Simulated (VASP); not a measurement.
Write the native input for VASP 6.6.1 that does the following.

- Task: electric field gradients
- Functional: PBE
- Potentials or basis: VASP PAW PBE potentials, release 64 (C)
- Cutoff: 520 eV
- k mesh: 15 × 15 × 15, shifted
- Occupations: fermi-dirac, width 0.03 eV
- Spin: no spin polarisation
- Dipole correction: no
- Further INCAR settings: ALGO = Normal; EDIFF = 1e-08; NBANDS = 8

The structure of C lies in POSCAR:

```
C
1.0
    1.7755632117      0.0000000000      0.0000000000
    0.0000000000      1.7755632117      0.0000000000
    0.0000000000      0.0000000000      1.7755632117
C
1
Direct
    0.0000000000      0.0000000000      0.0000000000
```

These files were run (other wordings do the same):

INCAR

```
PREC = Accurate
ENCUT = 520
EDIFF = 1E-8
ISMEAR = -1
SIGMA = 0.03
LREAL = False
LASPH = True
NELM = 120
ALGO = Normal
ISIF = 2
LWAVE = False
LCHARG = False
GGA = PE
LEFG = True
NBANDS = 8
GGA_COMPAT = False
```

KPOINTS

```
Automatic mesh
0
Gamma
  15 15 15
  0.5 0.5 0.5
```

Potentials or basis: VASP PAW PBE potentials, release 64 (C).

The run is started by

```bash
$ cat potpaw_PBE.64/C/POTCAR > POTCAR
$ mpirun -np 1 vasp_std > vasp.out
```

Results of the run:

```
Pressure               : -3.1 GPa
Band gap on the k mesh : zero (band 2 reaches 19.72 eV, above the bottom of band 3 at 8.01 eV)
```

Caveat: without QUAD_EFG the Cq values of the log hold for a quadrupole moment of 1 mb, not for the nuclei.

It took 3.4 s on 1 thread of AMD EPYC 9R45 96-Core Processor (Zen 5), with other jobs on the host, peak memory 0.07 GiB.
